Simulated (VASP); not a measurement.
# InSe (R3m) in VASP: a series of runs

Aim: see how the results for InSe move with the level of theory and the settings. Levels: LDA, PBEsol, PBE, r2SCAN. Tasks: single point.

All numbers are computed with VASP 6.6.1; they aren't measurements. Logs are shortened: lines on timing, memory, paths and dates and some standing lists are left out, and cuts for length are marked.

**The experiment to reproduce.**

“The Interaction of Hydrogen with the van der Waals Crystal γ-InSe”, 2020, pmc:7321205 reports, for a bulk crystal of InSe at 300 K: band gap 1.25 eV.

How close the calculation comes is told below.

### 1 The cell of the first run

It takes space group R3m (No. 160, trigonal). The conventional cell has a = 3.973 Å, b = 3.973 Å, c = 24.397 Å, α = 90.00°, β = 90.00°, γ = 120.00°. In (site symmetry 3m) has 3 Se at 2.62 Å and 1 In at 2.74 Å within 3.5 Å. Within 3.5 Å of In (site symmetry 3m) lie 3 Se at 2.62 Å and 1 In at 2.74 Å. Within 3.5 Å of Se (site symmetry 3m) lie 3 In at 2.62 Å. Se (site symmetry 3m) has 3 In at 2.62 Å within 3.5 Å.

### 2 Single point, LDA

INCAR

```
ALGO = Normal
EDIFF = 1E-6
ENCUT = 520
ISIF = 2
ISMEAR = -1
LASPH = T
LCHARG = T
LELF = T
LREAL = F
LVHAR = T
LWAVE = F
NBANDS = 27
NELM = 80
PREC = Accurate
SIGMA = 0.02
```

KPOINTS

```
k-points
0
Gamma
  8 8 8
```

POSCAR

```
InSe
1.0
    1.9866364160      1.1469850695      8.1324085760
   -1.9866364160      1.1469850695      8.1324085760
    0.0000000000     -2.2939701391      8.1324085760
In Se
2 2
Direct
   -0.0005190820     -0.0005190820     -0.0005190820
    0.1118866635      0.1118866635      0.1118866635
    0.6141926755      0.6141926755      0.6141926755
    0.8304397430      0.8304397430      0.8304397430
```

Potentials or basis: VASP PAW LDA potentials, release 64 (In_d, Se).

Command:

```
cat potpaw_LDA.64/In_d/POTCAR potpaw_LDA.64/Se/POTCAR > POTCAR
mpirun -np 1 vasp_std > vasp.out
```

OUTCAR:

```text
EDIFF = 1E-6
   ENCUT = 520
   ISIF = 2
   ISMEAR = -1
   LASPH = T
   LREAL = F
   NELM = 80
   PREC = Accurate

 ion  position               nearest neighbor table
   1  0.999  0.999  0.999-   3 2.62   3 2.62   3 2.62   2 2.74
   2  0.112  0.112  0.112-   4 2.62   4 2.62   4 2.62   1 2.74
   3  0.614  0.614  0.614-   1 2.62   1 2.62   1 2.62
   4  0.830  0.830  0.830-   2 2.62   2 2.62   2 2.62

  LATTYP: Found a trigonal (rhomboedric) cell.
 ALAT       =     8.4497555140
 COS(alpha) =     0.8894449734

  Lattice vectors:

 A1 = (   1.9866364160,   1.1469850695,   8.1324085760)
 A2 = (  -1.9866364160,   1.1469850695,   8.1324085760)
 A3 = (   0.0000000000,  -2.2939701391,   8.1324085760)

Analysis of symmetry for initial positions (statically):
=====================================================================
 Subroutine PRICEL returns:
 Original cell was already a primitive cell.

 Routine SETGRP: Setting up the symmetry group for a
 trigonal (rhombohedral) supercell.

 Subroutine GETGRP returns: Found  6 space group operations
 (whereof  6 operations were pure point group operations)
 out of a pool of 12 trial point group operations.

The static configuration has the point symmetry C_3v.

Analysis of symmetry for dynamics (positions and initial velocities):
=====================================================================
 Subroutine PRICEL returns:
 Original cell was already a primitive cell.

 Routine SETGRP: Setting up the symmetry group for a
 trigonal (rhombohedral) supercell.

 Subroutine GETGRP returns: Found  6 space group operations
 (whereof  6 operations were pure point group operations)
 out of a pool of 12 trial point group operations.

The dynamic configuration has the point symmetry C_3v.

 Subroutine INISYM returns: Found  6 space group operations
 (whereof  6 operations are pure point group operations),
 and found     1 'primitive' translations

----------------------------------------------------------------------------------------

                                     Primitive cell

  volume of cell :     111.1851

  direct lattice vectors                    reciprocal lattice vectors
     1.986636416  1.146985069  8.132408576     0.251681685  0.145308488  0.040988267
    -1.986636416  1.146985069  8.132408576    -0.251681685  0.145308488  0.040988267
     0.000000000 -2.293970139  8.132408576     0.000000000 -0.290616977  0.040988267

  length of vectors
     8.449755514  8.449755514  8.449755514     0.293493212  0.293493212  0.293493212

  position of ions in fractional coordinates (direct lattice)
     0.999480918  0.999480918  0.999480918
     0.111886664  0.111886664  0.111886664
     0.614192675  0.614192675  0.614192676
     0.830439743  0.830439743  0.830439743

  ion indices of the primitive-cell ions
   primitive index   ion index
                 1           1
                 2           2
                 3           3
                 4           4

----------------------------------------------------------------------------------------

 KPOINTS: k-points

Automatic generation of k-mesh.
 Grid dimensions read from file:
 generate k-points for:    8    8    8

 Generating k-lattice:

  Cartesian coordinates                     Fractional coordinates (reciprocal lattice)
     0.031460211  0.018163561  0.005123533     0.125000000 -0.000000000  0.000000000
    -0.031460211  0.018163561  0.005123533    -0.000000000  0.125000000  0.000000000
     0.000000000 -0.036327122  0.005123533     0.000000000  0.000000000  0.125000000

  Length of vectors
     0.036686651  0.036686651  0.036686651

  Shift w.r.t. Gamma in fractional coordinates (k-lattice)
     0.000000000  0.000000000  0.000000000

 Subroutine IBZKPT returns following result:
 ===========================================

 Found     65 irreducible k-points:

 Following reciprocal coordinates:
            Coordinates               Weight
  0.000000  0.000000  0.000000      1.000000
  0.125000  0.000000  0.000000      6.000000
  0.250000  0.000000  0.000000      6.000000
[... 44 lines left out ...]

 val. band max:        4.5435070842   @ k =   0.5000   0.5000   0.5000
 cond. band min:       4.7514236719   @ k =   0.5000   0.5000   0.5000
 fundamental gap:      0.2079165877
 Fermi energy:         4.6475400076

 k-point     1 :       0.0000    0.0000    0.0000
  band No.  band energies     occupation
      1     -10.4160      2.00000
      2     -10.1950      2.00000
      3     -10.1950      2.00000
      4     -10.0938      2.00000
      5     -10.0938      2.00000
      6     -10.0849      2.00000
[... 19 lines left out ...]
     26       9.8478      0.00000
     27      12.0387      0.00000

 k-point     2 :       0.1250    0.0000    0.0000
  band No.  band energies     occupation
      1     -10.4182      2.00000
      2     -10.2689      2.00000
      3     -10.1929      2.00000
      4     -10.1719      2.00000
      5     -10.0904      2.00000
      6     -10.0815      2.00000
[... 19 lines left out ...]
     26      10.2187      0.00000
     27      11.6238      0.00000

 k-point     3 :       0.2500    0.0000    0.0000
  band No.  band energies     occupation
      1     -10.4626      2.00000
      2     -10.3446      2.00000
      3     -10.3049      2.00000
      4     -10.1912      2.00000
      5     -10.1027      2.00000
      6     -10.0521      2.00000
[... 19 lines left out ...]
     26      10.8281      0.00000
     27      11.1598      0.00000

 k-point     4 :       0.3750    0.0000    0.0000
  band No.  band energies     occupation
      1     -10.5391      2.00000
      2     -10.4045      2.00000
      3     -10.3486      2.00000
      4     -10.1928      2.00000
      5     -10.1147      2.00000
      6     -10.0231      2.00000
[... 19 lines left out ...]
     26      11.0478      0.00000
     27      11.5863      0.00000
[... 516 lines left out ...]
      4     -10.0937      2.00000
      5     -10.0937      2.00000
      6     -10.0849      2.00000
[... 19 lines left out ...]
     26       9.8759      0.00000
     27      12.0928      0.00000

 k-point    23 :       0.2500    0.1250    0.1250
  band No.  band energies     occupation
      1     -10.4179      2.00000
      2     -10.2663      2.00000
      3     -10.1929      2.00000
      4     -10.1759      2.00000
      5     -10.0904      2.00000
      6     -10.0815      2.00000
[... 19 lines left out ...]
     26      10.3196      0.00000
     27      11.6098      0.00000

 k-point    24 :       0.3750    0.1250    0.1250
  band No.  band energies     occupation
      1     -10.4589      2.00000
      2     -10.3437      2.00000
      3     -10.3103      2.00000
      4     -10.1912      2.00000
      5     -10.1027      2.00000
      6     -10.0521      2.00000
[... 19 lines left out ...]
     26      10.8797      0.00000
     27      11.3730      0.00000

 [... further k-points ...]

------------------------ aborting loop because EDIFF is reached ----------------------------------------

  FORCE on cell =-STRESS in cart. coord.  units (eV):
  Direction    XX          YY          ZZ          XY          YZ          ZX
  --------------------------------------------------------------------------------------
  -------------------------------------------------------------------------------------
  Total        0.1104897      0.1104897      0.1144643      0.0000000     -0.0000000      0.0000000
  in kB        1.5921569      1.5921569      1.6494301      0.0000000     -0.0000000      0.0000000
  external PRESSURE =       1.6112480 kB  Pullay stress =       0.0000000 kB

 VOLUME and BASIS-vectors are now :
 -----------------------------------------------------------------------------
  energy-cutoff  :      520.00
  volume of cell :      111.19
      direct lattice vectors                 reciprocal lattice vectors
     1.986636416  1.146985069  8.132408576     0.251681685  0.145308488  0.040988267
    -1.986636416  1.146985069  8.132408576    -0.251681685  0.145308488  0.040988267
     0.000000000 -2.293970139  8.132408576     0.000000000 -0.290616977  0.040988267

 POSITION                                       TOTAL-FORCE (eV/Angst)
 -----------------------------------------------------------------------------------
      0.00000     -0.00000     24.38456         0.000000     -0.000000      0.016211
      0.00000     -0.00000      2.72972         0.000000      0.000000     -0.016285
      0.00000     -0.00000     14.98460         0.000000      0.000000     -0.029894
      0.00000     -0.00000     20.26043         0.000000     -0.000000      0.029969
 -----------------------------------------------------------------------------------
    total drift:                                0.000000      0.000000      0.000287

  FREE ENERGIE OF THE ION-ELECTRON SYSTEM (eV)
  ---------------------------------------------------
  free  energy   TOTEN  =       -16.6704544766 eV

  energy  without entropy=      -16.6704491087  energy(sigma->0) =      -16.67045179
```

Run time: 11 min. Hardware: 1 thread of Intel Xeon Platinum 8259CL at 2.50GHz (Skylake/Cascade Lake), shared host; peak memory 0.5 GiB.

Results:

```yaml
Free_energy: -16.6705 eV
Pressure: 0.2 GPa
Largest_force: 0.030 eV/Å
Band_gap_on_the_k_mesh: 0.21 eV
```

Forces on the atoms (eV/Å):
```
In   0.000  0.000  0.016
In   0.000  0.000 -0.016
Se   0.000  0.000 -0.030
Se   0.000  0.000  0.030
```

Levels at points of the mesh, in eV from the valence-band top:
```tsv
k point	band 16	band 17	band 18	band 19	band 20	band 21	band 22	band 23
(0.00, 0.00, 0.00)	-1.47	-1.47	-1.30	-1.30	1.70	1.92	4.18	4.18
(0.50, 0.00, 0.00)	-2.66	-2.57	-2.36	-1.81	0.91	1.90	3.56	3.89
(0.50, 0.50, 0.00)	-2.90	-2.75	-2.14	-1.66	0.92	1.88	3.13	3.34
(0.50, 0.50, 0.50)	-1.55	-1.22	-1.22	0.00	0.21	1.97	4.06	4.06
```

Caveat: spin-orbit coupling is left out, which moves the levels of the heavy elements.

### 3 Single point, PBEsol

This run uses another cell than the first one, of 29.33 Å³/atom.

INCAR

```
SYSTEM = InSe
PREC     = Accurate       ! precision mode
ENCUT    = 520            ! plane-wave cutoff, eV
EDIFF    = 1E-6           ! SCF threshold, eV
ISMEAR   = -1             ! smearing method
SIGMA    = 0.02           ! smearing width, eV
LREAL    = .False.        ! projectors in reciprocal space
LASPH    = .True.         ! aspherical terms in the spheres
NELM     = 100            ! most SCF steps
ALGO     = Normal         ! electronic algorithm
ISIF     = 2              ! what is computed and relaxed
LWAVE    = .False.        ! write WAVECAR
LCHARG   = .False.        ! write CHGCAR
GGA      = PS             ! functional
NBANDS   = 27             ! bands
```

KPOINTS

```
Automatic mesh
0
Gamma
  8 8 8
  0 0 0
```

POSCAR

```
InSe
1.0
    2.0046790657      1.1574019982      8.4280123726
   -2.0046790657      1.1574019982      8.4280123726
    0.0000000000     -2.3148039964      8.4280123726
In Se
2 2
Direct
    0.0007577104      0.0007577104      0.0007577104
    0.1105822022      0.1105822022      0.1105822022
    0.6169156840      0.6169156840      0.6169156840
    0.8277444034      0.8277444034      0.8277444034
```

Potentials or basis: VASP PAW PBE potentials, release 64 (In_d, Se).

Command:

```
cat potpaw_PBE.64/In_d/POTCAR potpaw_PBE.64/Se/POTCAR > POTCAR
mpirun -np 1 vasp_std > vasp.out
```

It took 16 min on 1 thread of Intel Xeon Platinum 8259CL at 2.50GHz (Skylake/Cascade Lake), shared host; peak memory 0.75 GiB.

It converged, with:

- Free energy: -15.5982 eV
- Pressure: 0.0 GPa
- Largest force: 0.019 eV/Å
- Band gap on the k mesh: 0.35 eV

Forces in eV/Å, atoms in the order of the input:
```
In   0.000  0.000  0.019
In   0.000  0.000 -0.018
Se   0.000  0.000 -0.018
Se   0.000  0.000  0.018
```

Levels at points of the mesh, in eV from the valence-band top:
```tsv
k point	band 15	band 16	band 17	band 18	band 19	band 20	band 21	band 22	band 23	band 24
(0.00, 0.00, 0.00)	-1.54	-1.28	-1.28	-1.19	-1.19	1.63	2.00	4.31	4.31	5.24
(0.50, 0.00, 0.00)	-3.49	-2.37	-2.31	-2.23	-1.69	1.13	1.92	3.62	3.91	4.71
(0.50, 0.50, 0.00)	-3.26	-2.63	-2.48	-2.03	-1.54	1.14	1.91	3.26	3.54	4.31
(0.50, 0.50, 0.50)	-1.35	-1.35	-1.11	-1.11	0.00	0.35	2.07	4.23	4.23	5.58
```

Caveat: the PAW data sets were made with another functional, which shifts forces and pressure a little; spin-orbit coupling is left out, which moves the levels of the heavy elements.

### 4 Single point, PBE

This run uses another cell than the first one, of 33.53 Å³/atom.

INCAR

```
PREC = Accurate ; ENCUT = 520
EDIFF = 1E-6 ; ISMEAR = -1
SIGMA = 0.02 ; LREAL = False
LASPH = True ; NELM = 60
ALGO = Normal ; ISIF = 2
LWAVE = False ; LCHARG = False
GGA = PE ; NBANDS = 27
```

KPOINTS

```
regular mesh
0
Gamma
  8 8 8
```

POSCAR

```
InSe
1.0
    2.0441548056      1.1801933273      9.2649771008
   -2.0441548056      1.1801933273      9.2649771008
    0.0000000000     -2.3603866546      9.2649771008
In Se
2 2
Direct
    0.0048374233      0.0048374233      0.0048374233
    0.1064940726      0.1064940726      0.1064940726
    0.6257448781      0.6257448781      0.6257448781
    0.8189236259      0.8189236259      0.8189236259
```

Command:

```
cat potpaw_PBE.64/In_d/POTCAR potpaw_PBE.64/Se/POTCAR > POTCAR
mpirun -np 1 vasp_std > vasp.out
```

Wall time 18 min (1 thread of Intel Xeon Platinum 8259CL at 2.50GHz (Skylake/Cascade Lake), shared host); peak memory 0.81 GiB.

The run converged. Its results:

- Free energy: -14.2243 eV
- Pressure: 0.0 GPa
- Largest force: 0.016 eV/Å
- Band gap on the k mesh: 0.73 eV

Forces in eV/Å, atoms in the order of the input:
```
In   0.000  0.000  0.015
In   0.000  0.000 -0.015
Se   0.000  0.000 -0.016
Se   0.000  0.000  0.016
```

Levels at points of the mesh, in eV from the valence-band top:
```csv
k point,band 17,band 18,band 19,band 20,band 21,band 22
"(0.00, 0.00, 0.00)",-0.90,-0.90,-0.79,1.42,2.23,4.52
"(0.50, 0.00, 0.00)",-1.83,-1.81,-1.30,1.71,2.00,3.92
"(0.50, 0.50, 0.00)",-1.98,-1.74,-1.20,1.66,2.06,3.71
"(0.50, 0.50, 0.50)",-0.87,-0.87,0.00,0.73,2.29,4.50
```

Caveat: spin-orbit coupling is left out, which moves the levels of the heavy elements.

### 5 Single point, r2SCAN

This run uses another cell than the first one, of 30.74 Å³/atom.

POSCAR

```
InSe
1.0
    2.0220158896      1.1674114182      8.6818950720
   -2.0220158896      1.1674114182      8.6818950720
    0.0000000000     -2.3348228364      8.6818950720
In Se
2 2
Direct
    0.0019413153      0.0019413153      0.0019413153
    0.1093860303      0.1093860303      0.1093860303
    0.6203290908      0.6203290908      0.6203290908
    0.8243435636      0.8243435636      0.8243435636
```

INCAR.step1

```
SYSTEM = InSe
  PREC = Accurate
  ENCUT = 520
  ISMEAR = -1
  SIGMA = 0.02
  LREAL = .False.
  LASPH = .True.
  NELM = 100
  NBANDS = 27
  GGA = PE
  ALGO = Normal
  EDIFF = 1E-4
  LWAVE = .True.
  LCHARG = .False.
```

INCAR.step2

```
SYSTEM = InSe
  PREC = Accurate
  ENCUT = 520
  EDIFF = 1E-7
  ISMEAR = -1
  SIGMA = 0.02
  LREAL = .False.
  LASPH = .True.
  NELM = 100
  ALGO = Normal
  ISIF = 2
  LWAVE = .False.
  LCHARG = .False.
  METAGGA = R2SCAN
  LMIXTAU = .True.
  NBANDS = 27
  ISTART = 1
```

KPOINTS

```
regular mesh
0
Gamma
  8 8 8
  0 0 0
```

Command:

```
cat potpaw_PBE.64/In_d/POTCAR potpaw_PBE.64/Se/POTCAR > POTCAR
cp INCAR.step1 INCAR
mpirun -np 1 vasp_std > vasp.out
cp INCAR.step2 INCAR
mpirun -np 1 vasp_std > vasp.out
```

Run time: 1.8 h. Hardware: 1 thread of Intel Xeon Platinum 8259CL at 2.50GHz (Skylake/Cascade Lake), shared host; peak memory 0.89 GiB.

Results (log left out):

```
Free energy            : -76.4812 eV
Pressure               : 0.0 GPa
Largest force          : 0.020 eV/Å
Band gap on the k mesh : 0.91 eV
```

Forces on the atoms (eV/Å):
```
In   0.000  0.000  0.020
In   0.000  0.000 -0.018
Se   0.000  0.000 -0.020
Se   0.000  0.000  0.018
```

Levels at points of the mesh, in eV from the valence-band top:
```csv
k point,band 16,band 17,band 18,band 19,band 20,band 21,band 22,band 23
"(0.00, 0.00, 0.00)",-1.26,-1.24,-1.24,-1.23,1.87,2.56,4.70,4.70
"(0.50, 0.00, 0.00)",-2.27,-2.25,-2.21,-1.61,1.67,2.28,4.13,4.40
"(0.50, 0.50, 0.00)",-2.46,-2.43,-2.08,-1.46,1.70,2.25,3.84,4.15
"(0.50, 0.50, 0.50)",-1.33,-1.16,-1.16,0.00,0.91,2.59,4.65,4.65
```

Caveat: the PAW data sets were made with another functional, which shifts forces and pressure a little; spin-orbit coupling is left out, which moves the levels of the heavy elements.

### 6 Summary

```tsv
level	potentials or basis	cell	gap on the mesh (eV)	pressure (GPa)	largest force (eV/Å)
LDA	VASP PAW LDA potentials, release 64 (In_d, Se)	a = 8.450 Å, angles 27.2°, 4 atoms, atomic positions A	0.21	0.2	0.03
PBEsol	VASP PAW PBE potentials, release 64 (In_d, Se)	a = 8.740 Å, angles 26.5°, 4 atoms, atomic positions B	0.35	0.0	0.02
PBE	VASP PAW PBE potentials, release 64 (In_d, Se)	a = 9.561 Å, angles 24.7°, 4 atoms, atomic positions C	0.73	0.0	0.02
r2SCAN	VASP PAW PBE potentials, release 64 (In_d, Se)	a = 8.990 Å, angles 26.0°, 4 atoms, atomic positions D	0.91	0.0	0.02
```

Alike in all rows: task single point; no spin polarisation; k mesh 8 × 8 × 8; cutoff (eV) 520; smearing fermi-dirac 0.02 eV.

Caveats: spin-orbit coupling is left out, which moves the levels of the heavy elements; the PAW data sets were made with another functional, which shifts forces and pressure a little (at least some runs).

Absolute energies hang on the potentials; compare differences alone.

### 7 How close it comes

Step 2. Against the measured gap of InSe, 1.25 eV (300 K; “The Interaction of Hydrogen with the van der Waals Crystal γ-InSe”, 2020, pmc:7321205), the calculated 0.21 eV is off by -1.04 eV. So large a miss can be the level of theory's own, or it may mean another phase, state or a wrong row. Spin-orbit coupling on In, Se is left out. The value is that of LDA on a finite k mesh, which can miss the band edges, without temperature or zero-point motion. Semilocal functionals fall short of measured gaps as a rule.

Step 3. Measured gap of InSe: 1.25 eV (300 K; “The Interaction of Hydrogen with the van der Waals Crystal γ-InSe”, 2020, pmc:7321205). This calculation gives 0.35 eV (-0.90 eV). Spin-orbit coupling on In, Se is left out. The value is that of PBEsol on a finite k mesh, which can miss the band edges, without temperature or zero-point motion. Semilocal functionals fall short of measured gaps as a rule.

Step 4. Measured gap of InSe: 1.25 eV (300 K; “The Interaction of Hydrogen with the van der Waals Crystal γ-InSe”, 2020, pmc:7321205). This calculation gives 0.73 eV (-0.52 eV). Spin-orbit coupling on In, Se is left out. The value is that of PBE on a finite k mesh, which can miss the band edges, without temperature or zero-point motion. Semilocal functionals fall short of measured gaps as a rule.

Step 5. A measured gap of InSe is 1.25 eV (300 K; “The Interaction of Hydrogen with the van der Waals Crystal γ-InSe”, 2020, pmc:7321205); the calculated 0.91 eV misses it by -0.34 eV. Spin-orbit coupling on In, Se is left out. The value is that of r2SCAN on a finite k mesh, which can miss the band edges, without temperature or zero-point motion.
